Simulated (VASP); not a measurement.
A run of VASP 6.6.1 is set up as follows.

The input INCAR:

```
  PREC = Accurate
  ENCUT = 600
  EDIFF = 1E-6
  ISMEAR = -1
  SIGMA = 0.05
  LREAL = F
  LASPH = T
  NELM = 200
  ALGO = Normal
  ISIF = 2
  LWAVE = F
  LCHARG = T
  ISPIN = 2
  MAGMOM = 0 2.5
  LORBIT = 11
  LMAXMIX = 4
  GGA = PS
  LELF = T
  LVHAR = T
  NBANDS = 22
  GGA_COMPAT = F
```

KPOINTS

```
Automatic mesh
0
Gamma
  7 7 7
```

File POSCAR:

```
TiCo
1.0
    2.9861110000      0.0000000000      0.0000000000
    0.0000000000      2.9861110000      0.0000000000
    0.0000000000      0.0000000000      2.9861110000
Ti Co
1 1
Direct
    0.0000000000      0.0000000000      0.0000000000
    0.5000000000      0.5000000000      0.5000000000
```

Potentials or basis: VASP PAW PBE potentials, release 64 (Ti_sv, Co).

The run is started by

```sh
$ cat potpaw_PBE.64/Ti_sv/POTCAR potpaw_PBE.64/Co/POTCAR > POTCAR
$ mpirun -np 1 vasp_std > vasp.out
```

(1) Predict the net moment.

(2) Predict the site moments.

(3) What does it give for the pressure?

## Answers

(1) 0.80 μB per cell.

(2) Ti -0.04; Co +0.88 μB.

(3) -8.0 GPa.

Caveat: the cell stands under tension; the PAW data sets were made with another functional, which shifts forces and pressure a little.

Timing: the PBEsol single point behind this (2 atoms in its input) took 24 s of wall time on one MPI rank of Intel Xeon (Emerald Rapids). The host was shared with other jobs.
